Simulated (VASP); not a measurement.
# Ti2O3 (R-3c) in VASP: notebook

Runs on Ti2O3. Level: PBEsol. Tasks: single point.

All numbers are computed with VASP 6.6.1; they aren't measurements. Logs are shortened: lines on timing, memory, paths and dates and some standing lists are left out, and cuts for length are marked.

### Step 1. The cell of the first run

It takes space group R-3c (No. 167, trigonal). Conventional cell: a = 4.903 Å, b = 4.903 Å, c = 13.417 Å, α = 90.00°, β = 90.00°, γ = 120.00°. Within 2.6 Å of Ti (site symmetry 3) lie 6 O at 1.93 to 2.01 Å and 1 Ti at 2.57 Å. Within 3.0 Å of O (site symmetry 2) lie 4 Ti at 1.93 to 2.01 Å and 12 O at 2.68 to 2.91 Å.

### Step 2. Single point, PBEsol

The input, INCAR:

```
PREC = Accurate ; ENCUT = 520
EDIFF = 1E-6 ; ISMEAR = 0
SIGMA = 0.1 ; LREAL = False
LASPH = True ; NELM = 80
ALGO = Normal ; ISIF = 2
LWAVE = False ; LCHARG = False
GGA = PS ; NBANDS = 53
```

The input, KPOINTS:

```
regular mesh
0
Gamma
  12 12 12
```

The input, POSCAR:

```
Ti2O3
1.0
    2.4516938863      1.4154861252      4.4721786620
   -2.4516938863      1.4154861252      4.4721786620
    0.0000000000     -2.8309722504      4.4721786620
Ti O
4 6
Direct
    0.8457601228      0.8457601228      0.8457601228
    0.6542398772      0.6542398772      0.6542398772
    0.1542398772      0.1542398772      0.1542398772
    0.3457601228      0.3457601228      0.3457601228
    0.0650233965      0.4349766035      0.7500000000
    0.7500000000      0.0650233965      0.4349766035
    0.4349766035      0.7500000000      0.0650233965
    0.9349766035      0.5650233965      0.2500000000
    0.2500000000      0.9349766035      0.5650233965
    0.5650233965      0.2500000000      0.9349766035
```

Potentials or basis: VASP PAW PBE potentials, release 64 (Ti_sv, O).

Launch:

```
$ cat potpaw_PBE.64/Ti_sv/POTCAR potpaw_PBE.64/O/POTCAR > POTCAR
$ mpirun -np 1 vasp_std > vasp.out
```

OUTCAR:

```text
PREC = Accurate
   ENCUT = 520
   EDIFF = 1E-6
   ISMEAR = 0
   LREAL = False
   LASPH = True
   NELM = 80
   ISIF = 2
   GGA = PS

 ion  position               nearest neighbor table
   1  0.846  0.846  0.846-   9 1.93   8 1.93  10 1.93   6 2.01   7 2.01   5 2.01   2 2.57   3 2.85
                             3 2.85   3 2.85
   2  0.654  0.654  0.654-  10 1.93   8 1.93   9 1.93   7 2.01   6 2.01   5 2.01   1 2.57   4 2.85
                             4 2.85   4 2.85
   3  0.154  0.154  0.154-   6 1.93   5 1.93   7 1.93   9 2.01  10 2.01   8 2.01   4 2.57   1 2.85
                             1 2.85   1 2.85
   4  0.346  0.346  0.346-   7 1.93   5 1.93   6 1.93  10 2.01   9 2.01   8 2.01   3 2.57   2 2.85
                             2 2.85   2 2.85
   5  0.065  0.435  0.750-   3 1.93   4 1.93   1 2.01   2 2.01
   6  0.750  0.065  0.435-   3 1.93   4 1.93   1 2.01   2 2.01
   7  0.435  0.750  0.065-   4 1.93   3 1.93   2 2.01   1 2.01
   8  0.935  0.565  0.250-   1 1.93   2 1.93   3 2.01   4 2.01
   9  0.250  0.935  0.565-   1 1.93   2 1.93   3 2.01   4 2.01
  10  0.565  0.250  0.935-   2 1.93   1 1.93   4 2.01   3 2.01

  LATTYP: Found a trigonal (rhomboedric) cell.
 ALAT       =     5.2928995709
 COS(alpha) =     0.5708835370

  Lattice vectors:

 A1 = (   2.4516938863,   1.4154861252,   4.4721786620)
 A2 = (  -2.4516938863,   1.4154861252,   4.4721786620)
 A3 = (   0.0000000000,  -2.8309722504,   4.4721786620)

Analysis of symmetry for initial positions (statically):
=====================================================================
 Subroutine PRICEL returns:
 Original cell was already a primitive cell.

 Routine SETGRP: Setting up the symmetry group for a
 trigonal (rhombohedral) supercell.

 Subroutine GETGRP returns: Found 12 space group operations
 (whereof  6 operations were pure point group operations)
 out of a pool of 12 trial point group operations.

The static configuration has the point symmetry S_6 .
 The point group associated with its full space group is D_3d.

Analysis of symmetry for dynamics (positions and initial velocities):
=====================================================================
 Subroutine PRICEL returns:
 Original cell was already a primitive cell.

 Routine SETGRP: Setting up the symmetry group for a
 trigonal (rhombohedral) supercell.

 Subroutine GETGRP returns: Found 12 space group operations
 (whereof  6 operations were pure point group operations)
 out of a pool of 12 trial point group operations.

The dynamic configuration has the point symmetry S_6 .
 The point group associated with its full space group is D_3d.

 Subroutine INISYM returns: Found 12 space group operations
 (whereof  6 operations are pure point group operations),
 and found     1 'primitive' translations

----------------------------------------------------------------------------------------

                                     Primitive cell

  volume of cell :      93.1198

  direct lattice vectors                    reciprocal lattice vectors
     2.451693886  1.415486125  4.472178662     0.203940632  0.117745179  0.074534887
    -2.451693886  1.415486125  4.472178662    -0.203940632  0.117745179  0.074534887
     0.000000000 -2.830972250  4.472178662     0.000000000 -0.235490357  0.074534887

  length of vectors
     5.292899571  5.292899571  5.292899571     0.247004368  0.247004368  0.247004368

  position of ions in fractional coordinates (direct lattice)
     0.845760123  0.845760123  0.845760123
     0.654239877  0.654239877  0.654239877
     0.154239877  0.154239877  0.154239877
     0.345760123  0.345760123  0.345760123
     0.065023397  0.434976603  0.750000000
     0.750000000  0.065023397  0.434976603
     0.434976603  0.750000000  0.065023397
     0.934976603  0.565023397  0.250000000
     0.250000000  0.934976603  0.565023397
     0.565023397  0.250000000  0.934976603

  ion indices of the primitive-cell ions
   primitive index   ion index
                 1           1
                 2           2
                 3           3
                 4           4
                 5           5
                 6           6
                 7           7
                 8           8
                 9           9
                10          10

----------------------------------------------------------------------------------------

 KPOINTS: regular mesh

Automatic generation of k-mesh.
 Grid dimensions read from file:
 generate k-points for:   12   12   12

 Generating k-lattice:

  Cartesian coordinates                     Fractional coordinates (reciprocal lattice)
     0.016995053  0.009812098  0.006211241     0.083333333 -0.000000000 -0.000000000
    -0.016995053  0.009812098  0.006211241    -0.000000000  0.083333333 -0.000000000
     0.000000000 -0.019624196  0.006211241    -0.000000000 -0.000000000  0.083333333

  Length of vectors
     0.020583697  0.020583697  0.020583697

  Shift w.r.t. Gamma in fractional coordinates (k-lattice)
     0.000000000  0.000000000  0.000000000

 Subroutine IBZKPT returns following result:
 ===========================================

 Found    189 irreducible k-points:

 Following reciprocal coordinates:
            Coordinates               Weight
  0.000000  0.000000  0.000000      1.000000
  0.083333 -0.000000 -0.000000      6.000000
  0.166667  0.000000  0.000000      6.000000
  0.250000  0.000000 -0.000000      6.000000
  0.333333  0.000000  0.000000      6.000000
  0.416667  0.000000  0.000000      6.000000
[... 16 lines left out ...]
  0.500000  0.166667 -0.000000     12.000000
 -0.416667  0.166667  0.000000     12.000000
 [... further k-points ...]
   k-points           NKPTS =    189   k-points in BZ     NKDIM =    189   number of bands    NBANDS=     53
   number of dos      NEDOS =    301   number of ions     NIONS =     10
   total plane-waves  NPLWV =  64000
   dimension x,y,z NGX =    40 NGY =   40 NGZ =   40
   dimension x,y,z NGXF=    80 NGYF=   80 NGZF=   80
   ions per type =               4   6
   NGX,Y,Z   is equivalent  to a cutoff of  12.56, 12.56, 12.56 a.u.
   NGXF,Y,Z  is equivalent  to a cutoff of  25.13, 25.13, 25.13 a.u.
 SYSTEM =  unknown system
   PREC   = accura    normal or accurate (medium, high low for compatibility)
   ISTART =      0    job   : 0-new  1-cont  2-samecut
   ICHARG =      2    charge: 1-file 2-atom 10-const
   ISPIN  =      1    spin polarized calculation?
   LNONCOLLINEAR =      F non collinear calculations
   LSORBIT =      F    spin-orbit coupling
   LASPH  =      T    aspherical Exc in radial PAW
   ENCUT  =  520.0 eV  38.22 Ry    6.18 a.u.   9.84  9.84  9.84*2*pi/ulx,y,z
   NELM   =     80;   NELMIN=  2; NELMDL= -5     # of ELM steps
   EDIFF  = 0.1E-05   stopping-criterion for ELM
   LREAL  =      F    real-space projection
   EDIFFG = 0.1E-04   stopping-criterion for IOM
   NSW    =      0    number of steps for IOM
   IBRION =     -1    ionic relax: 0-MD 1-quasi-New 2-CG
   NFREE  =      0    steps in history (QN), initial steepest desc. (CG)
   ISIF   =      2    stress and relaxation
   ISYM   =      2    0-nonsym 1-usesym 2-fastsym
   POTIM  = 0.5000    time-step for ionic-motion
   TEBEG  =    0.0;   TEEND  =   0.0 temperature during run
   PSTRESS=    0.0 pullay stress
   NELECT =      84.0000    total number of electrons
   NUPDOWN=      -1.0000    fix difference up-down
   EMIN   =  10.00;   EMAX   =-10.00  energy-range for DOS
   EFERMI =   0.00;   METHOD = LEGACY
   ISMEAR =     0;   SIGMA  =   0.10  broadening in eV -4-tet -1-fermi 0-gaus
   EFERMI_NEDOS =   21; number of points for ismear=-14 and -15
   IALGO  =     38    algorithm
   IMIX   =      4    mixing-type and parameters
     AMIX     =   0.40;   BMIX     =  1.00
     AMIX_MAG =   1.60;   BMIX_MAG =  1.00
  volume/ion in A,a.u.               =       9.31        62.84
  Fermi-wavevector in a.u.,A,eV,Ry     =   1.581808  2.989184 34.043374  2.502117
  Thomas-Fermi vector in A             =   2.681827
   LORBIT       =      0    0 simple, 1 ext, 2 COOP (PROOUT), +10 PAW based schemes
   GGA     = PS    functional components
   LHFCALC =     F    Hartree Fock is set to
   AEXX    =    0.0000 exact exchange contribution
   IVDW    =     0    specifies the selected vdW correction
   LEPSILON=     F    determine dielectric tensor
   LRPA    =     F    only Hartree local field effects (RPA)
 non-spin polarized calculation
 Gauss-broadening in eV      SIGMA  =   0.10
  energy-cutoff  :      520.00
  volume of cell :       93.12
 maximum number of plane-waves:      2529
   NGX = 19   NGY = 19   NGZ = 19

 number of electron      84.0000002 magnetization

 Free energy of the ion-electron system (eV)
  ---------------------------------------------------
  ext. energy  EPLUGINS =         0.00000000
  ---------------------------------------------------
  free energy    TOTEN  =       -93.90659137 eV

  energy without entropy =      -93.88833206  energy(sigma->0) =      -93.89746172

 E-fermi :  10.1740     XC(G=0): -12.6491

 val. band max:       10.1708584151   @ k =   0.1667   0.1667   0.0833
 cond. band min:      10.1749391557   @ k =  -0.4167  -0.4167   0.0833
 fundamental gap:      0.0040807406
 Fermi energy:        10.1739872257

 k-point     1 :       0.0000    0.0000    0.0000
  band No.  band energies     occupation
      1     -47.8999      2.00000
      2     -47.7877      2.00000
      3     -47.7808      2.00000
      4     -47.6973      2.00000
      5     -24.7020      2.00000
      6     -24.6853      2.00000
[... 45 lines left out ...]
     52      12.7543      0.00000
     53      13.3416      0.00000

 k-point     2 :       0.0833   -0.0000   -0.0000
  band No.  band energies     occupation
      1     -47.8978      2.00000
      2     -47.7902      2.00000
      3     -47.7788      2.00000
      4     -47.6989      2.00000
      5     -24.7136      2.00000
      6     -24.6839      2.00000
[... 45 lines left out ...]
     52      12.7446      0.00000
     53      13.3312      0.00000
[... 1174 lines left out ...]
     52      12.3319      0.00000
     53      13.3852      0.00000

 k-point    24 :      -0.4167    0.1667    0.0000
  band No.  band energies     occupation
      1     -47.8434      2.00000
      2     -47.8368      2.00000
      3     -47.7456      2.00000
      4     -47.7408      2.00000
      5     -24.6911      2.00000
      6     -24.6601      2.00000
[... 45 lines left out ...]
     52      12.2573      0.00000
     53      13.3410      0.00000

 [... further k-points ...]
[... 5 lines left out ...]
  --------------------------------------------------------------------------------------
  -------------------------------------------------------------------------------------
  Total       15.0514484     15.0514484     15.0714040      0.0000000     -0.0000000      0.0000000
  in kB      258.9683078    258.9683078    259.3116550      0.0000000     -0.0000000      0.0000000
  external PRESSURE =     259.0827569 kB  Pullay stress =       0.0000000 kB

 VOLUME and BASIS-vectors are now :
 -----------------------------------------------------------------------------
  energy-cutoff  :      520.00
  volume of cell :       93.12
      direct lattice vectors                 reciprocal lattice vectors
     2.451693886  1.415486125  4.472178662     0.203940632  0.117745179  0.074534887
    -2.451693886  1.415486125  4.472178662    -0.203940632  0.117745179  0.074534887
     0.000000000 -2.830972250  4.472178662     0.000000000 -0.235490357  0.074534887

 POSITION                                       TOTAL-FORCE (eV/Angst)
 -----------------------------------------------------------------------------------
      0.00000      0.00000     11.34717        -0.000000      0.000000      0.031302
      0.00000      0.00000      8.77763        -0.000000      0.000000     -0.031302
      0.00000      0.00000      2.06936        -0.000000      0.000000     -0.031302
      0.00000      0.00000      4.63890        -0.000000      0.000000      0.031302
     -0.90701     -1.41549      5.59022         0.011076      0.000000      0.000000
      1.67935     -0.07775      5.59022        -0.005538      0.009592      0.000000
     -0.77234      1.49324      5.59022        -0.005538     -0.009592      0.000000
      0.90701      1.41549      7.82631        -0.011076      0.000000      0.000000
     -1.67935      0.07775      7.82631         0.005538     -0.009592      0.000000
      0.77234     -1.49324      7.82631         0.005538      0.009592      0.000000
 -----------------------------------------------------------------------------------
    total drift:                               -0.000000     -0.000000     -0.000000

  FREE ENERGIE OF THE ION-ELECTRON SYSTEM (eV)
  ---------------------------------------------------
  free  energy   TOTEN  =       -93.9065913718 eV

  energy  without entropy=      -93.8883320615  energy(sigma->0) =      -93.89746172
```

Run time: 11 min. Hardware: 1 thread of AMD EPYC 9R45 (Zen 5), shared host; peak memory 0.68 GiB.

What came out:

```
Free energy            : -93.9066 eV
Pressure               : 25.9 GPa
Largest force          : 0.031 eV/Å
Band gap on the k mesh : zero (bands 42 and 43 overlap by 0.65 eV)
```

Forces on the atoms (eV/Å):
```
Ti   0.000  0.000  0.031
Ti   0.000  0.000 -0.031
Ti   0.000  0.000 -0.031
Ti   0.000  0.000  0.031
O    0.011  0.000  0.000
O   -0.006  0.010  0.000
O   -0.006 -0.010  0.000
O   -0.011  0.000  0.000
O    0.006 -0.010  0.000
O    0.006  0.010  0.000
```

Caveat: the cell stands under pressure; the PAW data sets were made with another functional, which shifts forces and pressure a little; semilocal functionals often make such compounds metallic where correlation or magnetic order opens a gap, which also shifts bond lengths.

### Step 3. Single point, PBEsol

This run uses another cell than the first one, of 10.22 Å³/atom.

The input, INCAR:

```
SYSTEM = Ti2O3
  PREC = Accurate
  ENCUT = 520
  EDIFF = 1E-6
  ISMEAR = 0
  SIGMA = 0.1
  LREAL = .False.
  LASPH = .True.
  NELM = 60
  ALGO = Normal
  ISIF = 2
  LWAVE = .False.
  LCHARG = .False.
  GGA = PS
  NBANDS = 53
```

The input, KPOINTS:

```
regular mesh
0
Gamma
  12 12 12
  0 0 0
```

The input, POSCAR:

```
Ti2O3
1.0
    2.5232997837      1.4568278094      4.6329130971
   -2.5232997837      1.4568278094      4.6329130971
    0.0000000000     -2.9136556187      4.6329130971
Ti O
4 6
Direct
    0.8453900462      0.8453900462      0.8453900462
    0.6546099538      0.6546099538      0.6546099538
    0.1546099538      0.1546099538      0.1546099538
    0.3453900462      0.3453900462      0.3453900462
    0.0616502725      0.4383497275      0.7500000000
    0.7500000000      0.0616502725      0.4383497275
    0.4383497275      0.7500000000      0.0616502725
    0.9383497275      0.5616502725      0.2500000000
    0.2500000000      0.9383497275      0.5616502725
    0.5616502725      0.2500000000      0.9383497275
```

Potentials or basis: VASP PAW PBE potentials, release 64 (Ti_sv, O).

Launch:

```
$ cat potpaw_PBE.64/Ti_sv/POTCAR potpaw_PBE.64/O/POTCAR > POTCAR
$ mpirun -np 1 vasp_std > vasp.out
```

Run time: 14 min. Hardware: 1 thread of Intel Xeon 6975P-C (Granite Rapids), shared host; peak memory 0.78 GiB.

It converged, with:

| Property | Result |
| --- | --- |
| Free energy | -94.5837 eV |
| Pressure | -0.3 GPa |
| Largest force | 0.027 eV/Å |
| Band gap on the k mesh | zero (bands 42 and 43 overlap by 0.60 eV) |

Forces on the atoms (eV/Å):
```
Ti   0.000  0.000  0.027
Ti   0.000  0.000 -0.027
Ti   0.000  0.000 -0.027
Ti   0.000  0.000  0.027
O    0.008  0.000  0.000
O   -0.004  0.007  0.000
O   -0.004 -0.007  0.000
O   -0.008  0.000  0.000
O    0.004 -0.007  0.000
O    0.004  0.007  0.000
```

Levels at points of the mesh, in eV from the Fermi level:
```
           k point  band 40  band 41  band 42  band 43  band 44  band 45
(0.00, 0.00, 0.00)    -4.07    -0.84    -0.08    -0.08     0.47     0.47
(0.50, 0.00, 0.00)    -4.27    -0.68    -0.68     0.37     0.37     0.69
(0.50, 0.50, 0.00)    -4.27    -0.78    -0.59     0.00     0.02     0.57
(0.50, 0.50, 0.50)    -4.76     0.52     0.52     0.52     0.52     0.53
```

Caveat: the PAW data sets were made with another functional, which shifts forces and pressure a little; semilocal functionals often make such compounds metallic where correlation or magnetic order opens a gap, which also shifts bond lengths.
